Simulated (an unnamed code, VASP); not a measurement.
Two plane-wave programs on Mg

```
Mg
1.0
     2.76761   -1.59846   -0.03181
     2.76761    1.59846   -0.03181
    -1.86355    0.00000    5.25240
Mg
2
Cartesian
  1.3700 -0.7992 3.9075
  2.3017 0.7992 1.2813
```

Alike in both runs: functional PBE; k mesh 14 × 14 × 8; occupations gaussian, width 0.1 eV; no spin polarisation.

The unnamed code relaxed the structure, and its values are those at the end. VASP's run is a single point on that final structure, the one shown.

```csv
,VASP,unnamed code
version,VASP 6.6.1,unnamed code
potentials or method,"VASP PAW PBE potentials, release 64 (Mg), cutoff 520 eV","scalar-relativistic, plane waves, PAW"
valence electrons in the cell,4,20
```

The unnamed code gave:

| Item | Value |
| --- | --- |
| gap on the k mesh at the Fermi level (eV) | none |
| pressure (GPa) | 0.0 |

**Question.** Estimate VASP's values.

**Answer.** gap on the k mesh at the Fermi level (eV): none; pressure (GPa): -0.1.

A gap of «none» marks a metal or a gap that the smearing closes. VASP's potentials hold 4 valence electrons a cell and the unnamed code's 20, so a difference there can come from the potentials and not from the codes.

Run times:

- unnamed code: 24 s of wall time on 2 threads of an Arm Neoverse V1, started by `dft run input.yaml --threads 2 --pin off --max-ram 5120MiB --backend cpu --events-out ev --progress --plain --runs-dir out`.

Each run was timed once on a shared host, so it is rough. The unnamed code's time covers its whole relaxation, of 4 steps. The unnamed code was a development build.
